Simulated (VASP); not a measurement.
# Na27SF26 (a cell with a defect) (Villiaumite) in VASP: electric field gradients with PBE

Aim: the electric field gradients of Na27SF26 (a cell with a defect) (Villiaumite) with PBE.

Program: VASP 6.6.1. These are calculated values, not measurements. Logs are shortened: lines on timing, memory, paths and dates and some standing lists are left out, and cuts for length are marked.

## (1) The cell of the first run

The cell holds a defect, 54 atoms: a = 9.843 Å, b = 9.843 Å, c = 9.843 Å, α = 60.00°, β = 60.00°, γ = 60.00°.

## (2) Electric field gradients, PBE

INCAR reads:

```
PREC = Accurate
ENCUT = 520
EDIFF = 1E-8
ISMEAR = -1
SIGMA = 0.01
LREAL = False
LASPH = True
NELM = 120
ALGO = Normal
ISIF = 2
LWAVE = False
LCHARG = False
GGA = PE
LEFG = True
NELECT = 378.0
NBANDS = 222
GGA_COMPAT = False
KPAR = 4
```

KPOINTS reads:

```
regular mesh
0
Gamma
  3 3 3
```

POSCAR reads:

```
Na27SF26
1.0
    0.0000000000      6.9600000000      6.9600000000
    6.9600000000      0.0000000000      6.9600000000
    6.9600000000      6.9600000000      0.0000000000
Na S F
27 1 26
Direct
    0.0000000000      0.0000000000      0.0000000000
    0.0000000000      0.0000000000      0.3333333333
    0.0000000000      0.0000000000      0.6666666667
    0.0000000000      0.3333333333      0.0000000000
    0.0000000000      0.3333333333      0.3333333333
    0.0000000000      0.3333333333      0.6666666667
    0.0000000000      0.6666666667      0.0000000000
    0.0000000000      0.6666666667      0.3333333333
    0.0000000000      0.6666666667      0.6666666667
    0.3333333333      0.0000000000      0.0000000000
    0.3333333333      0.0000000000      0.3333333333
    0.3333333333      0.0000000000      0.6666666667
    0.3333333333      0.3333333333      0.0000000000
    0.3333333333      0.3333333333      0.3333333333
    0.3333333333      0.3333333333      0.6666666667
    0.3333333333      0.6666666667      0.0000000000
    0.3333333333      0.6666666667      0.3333333333
    0.3333333333      0.6666666667      0.6666666667
    0.6666666667      0.0000000000      0.0000000000
    0.6666666667      0.0000000000      0.3333333333
    0.6666666667      0.0000000000      0.6666666667
    0.6666666667      0.3333333333      0.0000000000
    0.6666666667      0.3333333333      0.3333333333
    0.6666666667      0.3333333333      0.6666666667
    0.6666666667      0.6666666667      0.0000000000
    0.6666666667      0.6666666667      0.3333333333
    0.6666666667      0.6666666667      0.6666666667
    0.1666666667      0.1666666667      0.1666666667
    0.1666666667      0.1666666667      0.5000000000
    0.1666666667      0.1666666667      0.8333333333
    0.1666666667      0.5000000000      0.1666666667
    0.1666666667      0.5000000000      0.5000000000
    0.1666666667      0.5000000000      0.8333333333
    0.1666666667      0.8333333333      0.1666666667
    0.1666666667      0.8333333333      0.5000000000
    0.1666666667      0.8333333333      0.8333333333
    0.5000000000      0.1666666667      0.1666666667
    0.5000000000      0.1666666667      0.5000000000
    0.5000000000      0.1666666667      0.8333333333
    0.5000000000      0.5000000000      0.1666666667
    0.5000000000      0.5000000000      0.5000000000
    0.5000000000      0.5000000000      0.8333333333
    0.5000000000      0.8333333333      0.1666666667
    0.5000000000      0.8333333333      0.5000000000
    0.5000000000      0.8333333333      0.8333333333
    0.8333333333      0.1666666667      0.1666666667
    0.8333333333      0.1666666667      0.5000000000
    0.8333333333      0.1666666667      0.8333333333
    0.8333333333      0.5000000000      0.1666666667
    0.8333333333      0.5000000000      0.5000000000
    0.8333333333      0.5000000000      0.8333333333
    0.8333333333      0.8333333333      0.1666666667
    0.8333333333      0.8333333333      0.5000000000
    0.8333333333      0.8333333333      0.8333333333
```

Potentials or basis: VASP PAW PBE potentials, release 64 (Na_pv, S, F).

Run with:

```bash
$ cat potpaw_PBE.64/Na_pv/POTCAR potpaw_PBE.64/S/POTCAR potpaw_PBE.64/F/POTCAR > POTCAR
$ mpirun -np 4 vasp_std > vasp.out
```

OUTCAR:

```text
PREC = Accurate
   ENCUT = 520
   EDIFF = 1E-8
   ISMEAR = -1
   LREAL = False
   LASPH = True
   NELM = 120
   ISIF = 2
   GGA = PE
   NELECT = 378.0

 ion  position               nearest neighbor table
   1  0.000  0.000  0.000-  30 2.32  34 2.32  36 2.32  46 2.32  48 2.32  52 2.32
   2  0.000  0.000  0.333-  34 2.32  46 2.32  35 2.32  28 2.32  47 2.32  53 2.32
   3  0.000  0.000  0.667-  36 2.32  48 2.32  29 2.32  47 2.32  35 2.32  54 2.32
   4  0.000  0.333  0.000-  30 2.32  46 2.32  33 2.32  28 2.32  49 2.32  51 2.32
   5  0.000  0.333  0.333-  28 2.32  47 2.32  49 2.32  29 2.32  31 2.32  50 2.32
   6  0.000  0.333  0.667-  29 2.32  30 2.32  48 2.32  51 2.32  50 2.32  32 2.32
[... 46 lines left out ...]
  53  0.833  0.833  0.500-  27 2.32  20 2.32   8 2.32   2 2.32  21 2.32   9 2.32
  54  0.833  0.833  0.833-   9 2.32  21 2.32  25 2.32  19 2.32   7 2.32   3 2.32

  LATTYP: Found a face centered cubic cell.
 ALAT       =    13.9200000000

  Lattice vectors:

 A1 = (   0.0000000000,   6.9600000000,   6.9600000000)
 A2 = (   6.9600000000,   0.0000000000,   6.9600000000)
 A3 = (   6.9600000000,   6.9600000000,   0.0000000000)

Analysis of symmetry for initial positions (statically):
=====================================================================
 Subroutine PRICEL returns:
 Original cell was already a primitive cell.

 Routine SETGRP: Setting up the symmetry group for a
 face centered cubic supercell.

 Subroutine GETGRP returns: Found 48 space group operations
 (whereof  6 operations were pure point group operations)
 out of a pool of 48 trial point group operations.

The static configuration has the point symmetry C_3v.
 The point group associated with its full space group is O_h .

Analysis of symmetry for dynamics (positions and initial velocities):
=====================================================================
 Subroutine PRICEL returns:
 Original cell was already a primitive cell.

 Routine SETGRP: Setting up the symmetry group for a
 face centered cubic supercell.

 Subroutine GETGRP returns: Found 48 space group operations
 (whereof  6 operations were pure point group operations)
 out of a pool of 48 trial point group operations.

The dynamic configuration has the point symmetry C_3v.
 The point group associated with its full space group is O_h .

 Subroutine INISYM returns: Found 48 space group operations
 (whereof  6 operations are pure point group operations),
 and found     1 'primitive' translations

----------------------------------------------------------------------------------------

                                     Primitive cell

  volume of cell :     674.3071

  direct lattice vectors                    reciprocal lattice vectors
     0.000000000  6.960000000  6.960000000    -0.071839080  0.071839080  0.071839080
     6.960000000  0.000000000  6.960000000     0.071839080 -0.071839080  0.071839080
     6.960000000  6.960000000  0.000000000     0.071839080  0.071839080 -0.071839080

  length of vectors
     9.842926394  9.842926394  9.842926394     0.124428937  0.124428937  0.124428937

  position of ions in fractional coordinates (direct lattice)
     0.000000000  0.000000000  0.000000000
     0.000000000  0.000000000  0.333333333
     0.000000000  0.000000000  0.666666667
     0.000000000  0.333333333  0.000000000
     0.000000000  0.333333333  0.333333333
     0.000000000  0.333333333  0.666666667
[... 46 lines left out ...]
     0.833333333  0.833333333  0.500000000
     0.833333333  0.833333333  0.833333333

  ion indices of the primitive-cell ions
   primitive index   ion index
                 1           1
                 2           2
                 3           3
                 4           4
                 5           5
                 6           6
[... 46 lines left out ...]
                53          53
                54          54

----------------------------------------------------------------------------------------
[... 59 lines left out ...]
   PSTRESS=    0.0 pullay stress
   NELECT =     378.0000    total number of electrons
   NUPDOWN=      -1.0000    fix difference up-down
   EMIN   =  10.00;   EMAX   =-10.00  energy-range for DOS
   EFERMI =   0.00;   METHOD = LEGACY
   ISMEAR =    -1;   SIGMA  =   0.01  broadening in eV -4-tet -1-fermi 0-gaus
   EFERMI_NEDOS =   21; number of points for ismear=-14 and -15
   IALGO  =     38    algorithm
   IMIX   =      4    mixing-type and parameters
     AMIX     =   0.40;   BMIX     =  1.00
     AMIX_MAG =   1.60;   BMIX_MAG =  1.00
  volume/ion in A,a.u.               =      12.49        84.27
  Fermi-wavevector in a.u.,A,eV,Ry     =   1.349852  2.550851 24.791186  1.822101
  Thomas-Fermi vector in A             =   2.477405
   LORBIT       =      0    0 simple, 1 ext, 2 COOP (PROOUT), +10 PAW based schemes
   GGA     = PE    functional components
   LHFCALC =     F    Hartree Fock is set to
   AEXX    =    0.0000 exact exchange contribution
   IVDW    =     0    specifies the selected vdW correction
   LEPSILON=     F    determine dielectric tensor
   LRPA    =     F    only Hartree local field effects (RPA)
 non-spin polarized calculation
  energy-cutoff  :      520.00
  volume of cell :      674.31
 maximum number of plane-waves:     18178
 NGX is ok and might be reduce to    80
   NGX = 37   NGY = 37   NGZ = 37

 number of electron     378.0000009 magnetization

 Free energy of the ion-electron system (eV)
  ---------------------------------------------------
  ext. energy  EPLUGINS =         0.00000000
  ---------------------------------------------------
  free energy    TOTEN  =      -224.50344638 eV

  energy without entropy =     -224.50344638  energy(sigma->0) =     -224.50344638

 E-fermi :   2.2791     XC(G=0):  -9.2514

 val. band max:        1.9794758131   @ k =   0.0000   0.0000   0.0000
 cond. band min:       4.3341346557   @ k =   0.0000   0.0000   0.0000
 fundamental gap:      2.3546588426
 Fermi energy:         2.2791440995

 k-point     1 :       0.0000    0.0000    0.0000
  band No.  band energies     occupation
      1     -21.9398      2.00000
      2     -21.9007      2.00000
      3     -21.9007      2.00000
      4     -21.9007      2.00000
      5     -21.8392      2.00000
      6     -21.8392      2.00000
[... 805 lines left out ...]
    200       8.6800      0.00000
    201       8.6916      0.00000
 [bands above 201 left out]

------------------------ aborting loop because EDIFF is reached ----------------------------------------

  FORCE on cell =-STRESS in cart. coord.  units (eV):
  Direction    XX          YY          ZZ          XY          YZ          ZX
  --------------------------------------------------------------------------------------
  -------------------------------------------------------------------------------------
  Total       25.2541870     25.2541870     25.2541870     -0.0000000      0.0000000     -0.0000000
  in kB       60.0048370     60.0048370     60.0048370     -0.0000000      0.0000000     -0.0000000
  external PRESSURE =      60.0048370 kB  Pullay stress =       0.0000000 kB

 VOLUME and BASIS-vectors are now :
 -----------------------------------------------------------------------------
  energy-cutoff  :      520.00
  volume of cell :      674.31
      direct lattice vectors                 reciprocal lattice vectors
     0.000000000  6.960000000  6.960000000    -0.071839080  0.071839080  0.071839080
     6.960000000  0.000000000  6.960000000     0.071839080 -0.071839080  0.071839080
     6.960000000  6.960000000  0.000000000     0.071839080  0.071839080 -0.071839080

 POSITION                                       TOTAL-FORCE (eV/Angst)
 -----------------------------------------------------------------------------------
      0.00000      0.00000      0.00000         0.161836      0.161836      0.161836
      2.32000      2.32000      0.00000        -0.000000      0.000000     -1.321590
      4.64000      4.64000      0.00000        -0.161836     -0.161836      0.161836
      2.32000      0.00000      2.32000        -0.000000     -1.321590      0.000000
      4.64000      2.32000      2.32000         1.321590      0.000000      0.000000
      6.96000      4.64000      2.32000        -0.083701      0.083701      0.000000
[... 46 lines left out ...]
      9.28000      9.28000     11.60000        -0.000000      0.000000     -0.187045
     11.60000     11.60000     11.60000        -0.009074     -0.009074     -0.009074
 -----------------------------------------------------------------------------------
    total drift:                                0.000043      0.000043      0.000043

  FREE ENERGIE OF THE ION-ELECTRON SYSTEM (eV)
  ---------------------------------------------------
  free  energy   TOTEN  =      -224.5034463753 eV

  energy  without entropy=     -224.5034463753  energy(sigma->0) =     -224.50344638

 Electric field gradients (V/A^2)
---------------------------------------------------------------------
 ion       V_xx      V_yy      V_zz      V_xy      V_xz      V_yz
---------------------------------------------------------------------
   1       0.000     0.000    -0.000    -0.433    -0.433    -0.433
   2       9.628     9.628   -19.256     0.003     0.001     0.001
   3      -0.001    -0.001     0.002    -0.432     0.437     0.437
   4       9.628   -19.256     9.628     0.001     0.003     0.001
   5     -19.259     9.630     9.630     0.002     0.002     0.000
   6      -0.577    -0.576     1.153    -0.097     0.002     0.000
[... 46 lines left out ...]
  53       1.226     1.226    -2.452     0.000    -0.004    -0.004
  54       0.000     0.000    -0.000     1.284     1.284     1.284
---------------------------------------------------------------------

 Electric field gradients after diagonalization (V/A^2)
 (convention: |V_zz| > |V_xx| > |V_yy|)
----------------------------------------------------------------------
 ion       V_xx      V_yy      V_zz     asymmetry (V_yy - V_xx)/ V_zz
----------------------------------------------------------------------
   1       0.433     0.433    -0.866       0.000
   2       9.631     9.625   -19.256       0.000
   3       0.439     0.431    -0.870       0.009
   4       9.631     9.625   -19.256       0.000
   5       9.630     9.629   -19.259       0.000
   6      -0.674    -0.479     1.153       0.169
[... 46 lines left out ...]
  53       1.226     1.226    -2.452       0.000
  54      -1.284    -1.284     2.569       0.000
----------------------------------------------------------------------

           NMR quadrupolar parameters

 Cq : quadrupolar parameter    Cq=e*Q*V_zz/h
 eta: asymmetry parameters     (V_yy - V_xx)/ V_zz
 Q  : nuclear electric quadrupole moment in mb (millibarn)
----------------------------------------------------------------------
 ion       Cq(MHz)       eta       Q (mb)
----------------------------------------------------------------------
   1      -0.002       0.000       1.000
   2      -0.047       0.000       1.000
   3      -0.002       0.009       1.000
   4      -0.047       0.000       1.000
   5      -0.047       0.000       1.000
   6       0.003       0.169       1.000
[... 46 lines left out ...]
  53      -0.006       0.000       1.000
  54       0.006       0.000       1.000
----------------------------------------------------------------------
```

It took 7.3 min on 4 MPI ranks of Intel Xeon 6975P-C (Granite Rapids), shared host; peak memory 1.3 GiB.

What came out:

```
Free energy   : -224.5034 eV
Largest force : 1.322 eV/Å
```

Forces in eV/Å, atoms in the order of the input:
```
Na   0.162  0.162  0.162
Na   0.000  0.000 -1.322
Na  -0.162 -0.162  0.162
Na   0.000 -1.322  0.000
Na   1.322  0.000  0.000
Na  -0.084  0.084  0.000
Na  -0.162  0.162 -0.162
Na  -0.084  0.000  0.084
Na   0.000  0.084  0.084
Na  -1.322  0.000  0.000
Na   0.000  1.322  0.000
Na   0.084 -0.084  0.000
Na   0.000  0.000  1.322
Na  -0.162 -0.162 -0.162
Na   0.162  0.162 -0.162
Na   0.084  0.000 -0.084
Na   0.162 -0.162  0.162
Na   0.000 -0.084 -0.084
Na   0.162 -0.162 -0.162
Na   0.000 -0.084  0.084
Na   0.084  0.000  0.084
Na   0.000  0.084 -0.084
Na  -0.162  0.162  0.162
Na  -0.084  0.000 -0.084
Na   0.084  0.084  0.000
Na  -0.084 -0.084  0.000
Na   0.000  0.000  0.000
S    0.000  0.000  0.000
F    0.478  0.478  0.000
F   -0.478 -0.478  0.000
F    0.478  0.000  0.478
F    0.009 -0.009 -0.009
F    0.000 -0.478  0.478
F   -0.478  0.000 -0.478
F    0.000  0.478 -0.478
F   -0.009  0.009  0.009
F    0.000  0.478  0.478
F   -0.009  0.009 -0.009
F   -0.478  0.000  0.478
F   -0.009 -0.009  0.009
F    0.009  0.009  0.009
F    0.000  0.000  0.187
F   -0.478  0.478  0.000
F    0.000  0.187  0.000
F   -0.187  0.000  0.000
F    0.000 -0.478 -0.478
F    0.478  0.000 -0.478
F    0.009 -0.009  0.009
F    0.478 -0.478  0.000
F    0.187  0.000  0.000
F    0.000 -0.187  0.000
F    0.009  0.009 -0.009
F    0.000  0.000 -0.187
F   -0.009 -0.009 -0.009
```

Electric field gradients, principal values (V/Å²):
```csv
atom,least,middle,greatest (by size)
1 Na,0.433,0.433,-0.866
2 Na,9.625,9.631,-19.256
3 Na,0.431,0.439,-0.870
4 Na,9.625,9.631,-19.256
5 Na,9.629,9.630,-19.259
6 Na,-0.479,-0.674,1.153
7 Na,0.431,0.439,-0.870
8 Na,-0.479,-0.674,1.153
9 Na,-0.476,-0.675,1.151
10 Na,9.625,9.631,-19.256
11 Na,9.629,9.630,-19.259
12 Na,-0.479,-0.674,1.153
13 Na,9.629,9.630,-19.259
14 Na,0.435,0.435,-0.869
15 Na,0.435,0.436,-0.871
16 Na,-0.479,-0.674,1.153
17 Na,0.435,0.436,-0.871
18 Na,-0.476,-0.676,1.152
19 Na,0.431,0.439,-0.870
20 Na,-0.479,-0.674,1.153
21 Na,-0.476,-0.675,1.151
22 Na,-0.479,-0.674,1.153
23 Na,0.435,0.436,-0.871
24 Na,-0.476,-0.676,1.152
25 Na,-0.476,-0.675,1.151
26 Na,-0.476,-0.676,1.152
27 Na,-0.001,-0.001,0.001
28 S,0.000,0.000,0.001
29 F,5.623,6.215,-11.838
30 F,5.620,6.219,-11.839
31 F,5.623,6.215,-11.838
32 F,-1.278,-1.293,2.571
33 F,5.619,6.212,-11.831
34 F,5.620,6.219,-11.839
35 F,5.619,6.212,-11.831
36 F,-1.283,-1.289,2.573
37 F,5.623,6.215,-11.838
38 F,-1.278,-1.293,2.571
39 F,5.619,6.212,-11.831
40 F,-1.278,-1.293,2.571
41 F,-1.279,-1.279,2.559
42 F,1.221,1.235,-2.456
43 F,5.619,6.212,-11.831
44 F,1.221,1.235,-2.456
45 F,1.226,1.226,-2.452
46 F,5.620,6.219,-11.839
47 F,5.619,6.212,-11.831
48 F,-1.283,-1.289,2.573
49 F,5.619,6.212,-11.831
50 F,1.221,1.235,-2.456
51 F,1.226,1.226,-2.452
52 F,-1.283,-1.289,2.573
53 F,1.226,1.226,-2.452
54 F,-1.284,-1.284,2.569
```

Caveat: the cell carries a net charge on a neutralising background, which shifts energy and pressure; the cell is charged against a uniform background, so pressure and absolute levels hang on convention; without QUAD_EFG the Cq values of the log hold for a quadrupole moment of 1 mb, not for the nuclei.
